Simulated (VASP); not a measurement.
# BaZrO3 (Pm-3m) in VASP: further runs, part 2 of 2

VASP 6.6.1.

### 3 Single point, PBEsol

This run uses another cell than the first one, of 14.44 Å³/atom.

The input, INCAR:

```
PREC     = Accurate       # precision mode
ENCUT    = 1340           # plane-wave cutoff, eV
EDIFF    = 1E-6           # SCF threshold, eV
ISMEAR   = -1             # smearing method
SIGMA    = 0.05           # smearing width, eV
LREAL    = False          # projectors in reciprocal space
LASPH    = True           # aspherical terms in the spheres
NELM     = 120            # most SCF steps
ALGO     = Normal         # electronic algorithm
ISIF     = 2              # what is computed and relaxed
LWAVE    = False          # write WAVECAR
LCHARG   = False          # write CHGCAR
GGA      = PS             # functional
NBANDS   = 28             # bands
GGA_COMPAT= False
```

The input, KPOINTS:

```
regular mesh
0
Gamma
  6 6 6
```

The input, POSCAR:

```
BaZrO3
1.0
    4.1640145191      0.0000000000      0.0000000000
    0.0000000000      4.1640145191      0.0000000000
    0.0000000000      0.0000000000      4.1640145191
Ba Zr O
1 1 3
Direct
    0.0000000000      0.0000000000      0.0000000000
    0.5000000000      0.5000000000      0.5000000000
    0.5000000000      0.5000000000      0.0000000000
    0.5000000000      0.0000000000      0.5000000000
    0.0000000000      0.5000000000      0.5000000000
```

Potentials or basis: VASP PAW PBE potentials, release 64 (Ba_sv, Zr_sv, O_h).

On the command line:

```console
cat potpaw_PBE.64/Ba_sv/POTCAR potpaw_PBE.64/Zr_sv/POTCAR potpaw_PBE.64/O_h/POTCAR > POTCAR
mpirun -np 1 vasp_std > vasp.out
```

OUTCAR:

```text
PREC = Accurate
   ENCUT = 1340
   EDIFF = 1E-6
   ISMEAR = -1
   LREAL = False
   LASPH = True
   NELM = 120
   ISIF = 2
   GGA = PS

 ion  position               nearest neighbor table
   1  0.000  0.000  0.000-   3 2.94   4 2.94   5 2.94   4 2.94   5 2.94   3 2.94   5 2.94   5 2.94
                             3 2.94   4 2.94   4 2.94   3 2.94   2 3.61   2 3.61   2 3.61   2 3.61
   2  0.500  0.500  0.500-   3 2.08   4 2.08   5 2.08   3 2.08   4 2.08   5 2.08   1 3.61   1 3.61
                             1 3.61   1 3.61   1 3.61   1 3.61   1 3.61   1 3.61
   3  0.500  0.500  0.000-   2 2.08   2 2.08   1 2.94   1 2.94   1 2.94   1 2.94
   4  0.500  0.000  0.500-   2 2.08   2 2.08   1 2.94   1 2.94   1 2.94   1 2.94
   5  0.000  0.500  0.500-   2 2.08   2 2.08   1 2.94   1 2.94   1 2.94   1 2.94

  LATTYP: Found a simple cubic cell.
 ALAT       =     4.1640145191

  Lattice vectors:

 A1 = (   4.1640145191,   0.0000000000,   0.0000000000)
 A2 = (   0.0000000000,   4.1640145191,   0.0000000000)
 A3 = (   0.0000000000,   0.0000000000,   4.1640145191)

Analysis of symmetry for initial positions (statically):
=====================================================================
[... 176 lines left out ...]
 cond. band min:       7.2428858275   @ k =   0.0000   0.0000   0.0000
 fundamental gap:      3.1512335600
 Fermi energy:         5.2316713026

 k-point     1 :       0.0000    0.0000    0.0000
  band No.  band energies     occupation
      1     -42.6582      2.00000
      2     -21.0882      2.00000
      3     -20.8971      2.00000
      4     -20.8971      2.00000
      5     -20.8971      2.00000
      6     -12.2261      2.00000
[... 609 lines left out ...]
     27      13.3892      0.00000
     28      13.3892      0.00000

------------------------ aborting loop because EDIFF is reached ----------------------------------------

  FORCE on cell =-STRESS in cart. coord.  units (eV):
  Direction    XX          YY          ZZ          XY          YZ          ZX
  --------------------------------------------------------------------------------------
  -------------------------------------------------------------------------------------
  Total        1.3998005      1.3998005      1.3998005     -0.0000000     -0.0000000     -0.0000000
  in kB       31.0627587     31.0627587     31.0627587     -0.0000000     -0.0000000     -0.0000000
  external PRESSURE =      31.0627587 kB  Pullay stress =       0.0000000 kB

 VOLUME and BASIS-vectors are now :
 -----------------------------------------------------------------------------
  energy-cutoff  :     1340.00
  volume of cell :       72.20
      direct lattice vectors                 reciprocal lattice vectors
     4.164014519  0.000000000  0.000000000     0.240152861  0.000000000  0.000000000
     0.000000000  4.164014519  0.000000000     0.000000000  0.240152861  0.000000000
     0.000000000  0.000000000  4.164014519     0.000000000  0.000000000  0.240152861

 POSITION                                       TOTAL-FORCE (eV/Angst)
 -----------------------------------------------------------------------------------
      0.00000      0.00000      0.00000         0.000000      0.000000      0.000000
      2.08201      2.08201      2.08201         0.000000      0.000000      0.000000
      2.08201      2.08201      0.00000         0.000000      0.000000      0.000000
      2.08201      0.00000      2.08201         0.000000      0.000000      0.000000
      0.00000      2.08201      2.08201         0.000000      0.000000      0.000000
 -----------------------------------------------------------------------------------
    total drift:                                0.000000     -0.000000      0.000000

  FREE ENERGIE OF THE ION-ELECTRON SYSTEM (eV)
  ---------------------------------------------------
  free  energy   TOTEN  =       -43.6293347015 eV

  energy  without entropy=      -43.6293347015  energy(sigma->0) =      -43.62933470
```

OSZICAR:

```text
N       E                     dE             d eps       ncg     rms          rms(c)
DAV:   1     0.538497648259E+03    0.53850E+03   -0.36928E+04  1120   0.295E+03
DAV:   2     0.165175232456E+02   -0.52198E+03   -0.50140E+03  1356   0.505E+02
DAV:   3    -0.478616650848E+02   -0.64379E+02   -0.63531E+02  1624   0.151E+02
DAV:   4    -0.503656689820E+02   -0.25040E+01   -0.24988E+01  1664   0.267E+01
DAV:   5    -0.504181885988E+02   -0.52520E-01   -0.52504E-01  1568   0.331E+00    0.305E+01
DAV:   6    -0.437632433183E+02    0.66549E+01   -0.32933E+01  1500   0.361E+01    0.140E+01
DAV:   7    -0.436705296961E+02    0.92714E-01   -0.26801E+00  1492   0.924E+00    0.849E+00
DAV:   8    -0.436338064051E+02    0.36723E-01   -0.37454E-01  1360   0.499E+00    0.889E-01
DAV:   9    -0.436289124672E+02    0.48939E-02   -0.67367E-02  1700   0.146E+00    0.593E-01
DAV:  10    -0.436296323094E+02   -0.71984E-03   -0.13311E-02  1612   0.970E-01    0.314E-01
DAV:  11    -0.436293140940E+02    0.31822E-03   -0.19888E-03  1468   0.380E-01    0.329E-02
DAV:  12    -0.436293357887E+02   -0.21695E-04   -0.13515E-04  1460   0.824E-02    0.251E-02
DAV:  13    -0.436293345072E+02    0.12815E-05   -0.12696E-05  1676   0.244E-02    0.455E-03
DAV:  14    -0.436293347015E+02   -0.19433E-06   -0.25982E-06  1304   0.143E-02
   1 F= -.43629335E+02 E0= -.43629335E+02  d E =-.145352E-10
```

stdout:

```text
POSCAR found type information on POSCAR BaZrO
 POSCAR found :  3 types and       5 ions
 scaLAPACK will be used
 -----------------------------------------------------------------------------
|                                                                             |
|                                                                             |
|     You enforced a specific xc type in the INCAR file but a different       |
|     I HOPE YOU KNOW WHAT YOU ARE DOING!                                     |
|                                                                             |
 -----------------------------------------------------------------------------

 LDA part: xc-table for (Slater+PW92), standard interpolation
 POSCAR, INCAR and KPOINTS ok, starting setup
 FFT: planning ... GRIDC
 FFT: planning ... GRID_SOFT
 FFT: planning ... GRID
 WAVECAR not read
 entering main loop
```

It took 92 s on 1 thread of Intel Xeon 6975P-C (Granite Rapids), shared host; peak memory 0.46 GiB.

What came out:

```
Free energy            : -43.6293 eV
Pressure               : 3.1 GPa
Band gap on the k mesh : 3.15 eV (least direct gap 3.35 eV)
```

Caveat: the cell stands under pressure; the PAW data sets were made with another functional, which shifts forces and pressure a little; spin-orbit coupling is left out, which moves the levels of the heavy elements. PBEsol gaps usually lie below the measured ones, often by a third to a half.

### 4 Single point, LDA

This run uses another cell than the first one, of 14.73 Å³/atom.

The input, INCAR:

```
PREC = Accurate
ENCUT = 1340
EDIFF = 1E-6
ISMEAR = -1
SIGMA = 0.05
LREAL = False
LASPH = True
NELM = 120
ALGO = Normal
ISIF = 2
LWAVE = False
LCHARG = False
GGA = CA
NBANDS = 28
GGA_COMPAT = False
```

KPOINTS is that of step 3.

Edit POSCAR of step 3 so:

```diff
@@ -2,5 +2,5 @@
 1.0
-    4.1640145191      0.0000000000      0.0000000000
-    0.0000000000      4.1640145191      0.0000000000
-    0.0000000000      0.0000000000      4.1640145191
+    4.1913400000      0.0000000000      0.0000000000
+    0.0000000000      4.1913400000      0.0000000000
+    0.0000000000      0.0000000000      4.1913400000
 Ba Zr O
```

Potentials or basis: VASP PAW LDA potentials, release 64 (Ba_sv, Zr_sv, O_h).

On the command line:

```console
cat potpaw_LDA.64/Ba_sv/POTCAR potpaw_LDA.64/Zr_sv/POTCAR potpaw_LDA.64/O_h/POTCAR > POTCAR
mpirun -np 1 vasp_std > vasp.out
```

Run time: 4.8 min. Hardware: 1 thread of AMD EPYC, shared host; peak memory 0.38 GiB.

The run converged. Its results:

```
Free energy            : -45.7481 eV
Pressure               : -4.0 GPa
Band gap on the k mesh : 3.08 eV (least direct gap 3.29 eV)
```

Levels at points of the mesh, in eV from the valence-band top:
| k point | band 16 | band 17 | band 18 | band 19 | band 20 | band 21 | band 22 | band 23 | band 24 | band 25 |
| --- | --- | --- | --- | --- | --- | --- | --- | --- | --- | --- |
| (0.00, 0.00, 0.00) | -1.00 | -1.00 | -0.22 | -0.22 | -0.22 | 3.08 | 3.08 | 3.08 | 4.52 | 4.52 |
| (0.50, 0.00, 0.00) | -1.76 | -1.76 | -1.73 | -0.45 | -0.45 | 3.53 | 5.66 | 5.66 | 6.34 | 6.58 |
| (0.50, 0.50, 0.00) | -2.46 | -0.93 | -0.93 | -0.78 | -0.08 | 5.63 | 5.63 | 6.40 | 6.47 | 7.64 |
| (0.50, 0.50, 0.50) | -2.55 | -2.55 | 0.00 | 0.00 | 0.00 | 5.91 | 5.91 | 5.91 | 6.97 | 6.97 |

Caveat: the cell stands under tension; spin-orbit coupling is left out, which moves the levels of the heavy elements. A k mesh can miss the band edges.

### 5 Single point, BLYP+D3(BJ)

This run uses another cell than the first one, of 14.97 Å³/atom.

Edit INCAR of step 4 so:

```diff
@@ -12,3 +12,12 @@
 LCHARG = False
-GGA = CA
+GGA = B5
+ALDAX = 1.0
+AGGAX = 1.0
+AGGAC = 1.0
+ALDAC = 0.0
+IVDW = 12
+VDW_S6 = 1.0
+VDW_S8 = 2.6996
+VDW_A1 = 0.4298
+VDW_A2 = 4.2359
 NBANDS = 28
```

The input, KPOINTS:

```
Automatic mesh
0
Gamma
  6 6 6
```

Edit POSCAR of step 4 so:

```diff
@@ -2,5 +2,5 @@
 1.0
-    4.1913400000      0.0000000000      0.0000000000
-    0.0000000000      4.1913400000      0.0000000000
-    0.0000000000      0.0000000000      4.1913400000
+    4.2140573309      0.0000000000      0.0000000000
+    0.0000000000      4.2140573309      0.0000000000
+    0.0000000000      0.0000000000      4.2140573309
 Ba Zr O
```

Potentials or basis: VASP PAW PBE potentials, release 64 (Ba_sv, Zr_sv, O_h).

On the command line:

```console
cat potpaw_PBE.64/Ba_sv/POTCAR potpaw_PBE.64/Zr_sv/POTCAR potpaw_PBE.64/O_h/POTCAR > POTCAR
mpirun -np 1 vasp_std > vasp.out
```

Run time: 2.4 min. Hardware: 1 thread of Intel Xeon 6975P-C (Granite Rapids), shared host; peak memory 0.46 GiB.

The run converged. Its results:

| Quantity | Value |
| --- | --- |
| Free energy | -42.7291 eV |
| Pressure | 1.1 GPa |
| Band gap on the k mesh | 3.24 eV (least direct gap 3.48 eV) |
| Dispersion energy per atom | -0.567 eV |

Levels at points of the mesh, in eV from the valence-band top:
| k point | band 16 | band 17 | band 18 | band 19 | band 20 | band 21 | band 22 | band 23 | band 24 | band 25 |
| --- | --- | --- | --- | --- | --- | --- | --- | --- | --- | --- |
| (0.00, 0.00, 0.00) | -0.94 | -0.94 | -0.24 | -0.24 | -0.24 | 3.24 | 3.24 | 3.24 | 4.79 | 4.79 |
| (0.50, 0.00, 0.00) | -1.67 | -1.67 | -1.59 | -0.47 | -0.47 | 3.65 | 5.62 | 5.62 | 6.48 | 6.73 |
| (0.50, 0.50, 0.00) | -2.30 | -0.90 | -0.90 | -0.80 | -0.08 | 5.60 | 5.60 | 6.40 | 6.52 | 7.63 |
| (0.50, 0.50, 0.50) | -2.48 | -2.48 | 0.00 | 0.00 | 0.00 | 6.06 | 6.06 | 6.06 | 6.85 | 6.85 |

Caveat: the PAW data sets were made with another functional, which shifts forces and pressure a little; spin-orbit coupling is left out, which moves the levels of the heavy elements. A k mesh can miss the band edges.

### 6 Overview

```csv
level,potentials or basis,cell,cutoff (eV),gap on the mesh (eV),pressure (GPa)
PBE,"VASP PAW PBE potentials, release 64 (Ba_sv, Zr_sv, O_h)","a = 4.227 Å, 5 atoms",910,3.14,0.7
PBEsol,"VASP PAW PBE potentials, release 64 (Ba_sv, Zr_sv, O_h)","a = 4.164 Å, 5 atoms",1340,3.15,3.1
LDA,"VASP PAW LDA potentials, release 64 (Ba_sv, Zr_sv, O_h)","a = 4.191 Å, 5 atoms",1340,3.08,-4.0
BLYP+D3(BJ),"VASP PAW PBE potentials, release 64 (Ba_sv, Zr_sv, O_h)","a = 4.214 Å, 5 atoms",1340,3.24,1.1
```

Alike in all rows: task single point; no spin polarisation; k mesh 6 × 6 × 6; smearing fermi-dirac 0.05 eV.

Caveats: spin-orbit coupling is left out, which moves the levels of the heavy elements; the PAW data sets were made with another functional, which shifts forces and pressure a little (at least some runs); the cell stands under pressure (at least some runs); the cell stands under tension (at least some runs).

Total energies depend on the potentials used, so only differences within one code and one set of settings carry meaning.
